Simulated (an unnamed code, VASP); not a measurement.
Ba3B2 in VASP and in the unnamed code

INCAR

```
SYSTEM = Ba3B2
PREC = Accurate
ENCUT = 600
EDIFF = 1E-6
ISMEAR = 0
SIGMA = 0.1
LREAL = .False.
LASPH = .True.
NELM = 80
ALGO = Fast
ISIF = 3
LWAVE = .False.
LCHARG = .False.
GGA = PE
IBRION = 2
NSW = 90
EDIFFG = -0.04
```

The input KPOINTS:

```
Automatic mesh
0
Gamma
  4 4 4
  0 0 0
```

Contents of POSCAR:

```
Ba3B2
1.0
    4.7493566900      0.0000000000      0.0000000000
    0.0000000000      4.7493566900      0.0000000000
    0.0000000000      0.0000000000      4.7493566900
Ba B
3 2
Direct
    0.5000000000      0.0000000000      0.0000000000
    0.0000000000      0.5000000000      0.0000000000
    0.0000000000      0.0000000000      0.5000000000
    0.0000000000      0.0000000000      0.0000000000
    0.5000000000      0.5000000000      0.5000000000
```

Input for the unnamed code:

```yaml
crystal:
  lattice:
    - [4.74935669, 0.0, 0.0]
    - [0.0, 4.74935669, 0.0]
    - [0.0, 0.0, 4.74935669]
  atoms:
    - { symbol: Ba, position: [0.5, 0.0, 0.0] }
    - { symbol: Ba, position: [0.0, 0.5, 0.0] }
    - { symbol: Ba, position: [0.0, 0.0, 0.5] }
    - { symbol: B, position: [0.0, 0.0, 0.0] }
    - { symbol: B, position: [0.5, 0.5, 0.5] }
basis:
  ecutwfc: 420
kpoints:
  mp_grid: { grid: [4, 4, 4] }
hamiltonian:
  xc: pbe
scf:
  occupations: { method: gaussian, width: 0.1 }
  lower_state_search: "off"
output:
  forces: true
  stress: true
  eigenvalues: true
relax:
  adjacent_minimum: "off"
  f_tol: 0.04
  max_steps: 70
  cell: { stress_tol: 0.4 }
```

Alike in both runs: task relaxation of cell and atoms; functional PBE; k mesh 4 × 4 × 4; occupations gaussian, width 0.1 eV; no spin polarisation.

|  | VASP | unnamed code |
| --- | --- | --- |
| version | VASP 6.6.1 | unnamed code |
| potentials or method | VASP PAW PBE potentials, release 64 (Ba_sv, B), cutoff 600 eV | scalar-relativistic, plane waves, PAW |
| valence electrons in the cell | 36 | 36 |

The unnamed code gave:

| Quantity | Value |
| --- | --- |
| gap on the k mesh at the Fermi level, each at its own relaxed structure (eV) | none |
| relaxed volume (Å³/atom) | 36.92 |
| relaxed length of the cell vector where the two differ most in proportion (Å) | 5.694 |

**Question.** What did VASP give for the same quantities?

**Answer.** gap on the k mesh at the Fermi level, each at its own relaxed structure (eV): none; relaxed volume (Å³/atom): 37.78; relaxed length of the cell vector where the two differ most in proportion (Å): 5.738.

A gap of «none» marks a metal or a gap that the smearing closes.

Spin-orbit coupling is off throughout. Noted on VASP's run: the volume moved by over 15 %.

Run times:

- unnamed code: 23 s of wall time on 1 thread of an Arm Neoverse V2, started by `dft run input.yaml --threads 1 --pin off --max-ram 2560MiB --backend cpu --events-out ev --progress --plain --runs-dir out`.

Each run was timed once on a host shared with other jobs, which can slow it. The unnamed code's time covers its whole relaxation, of 9 steps. The unnamed code was a development build.
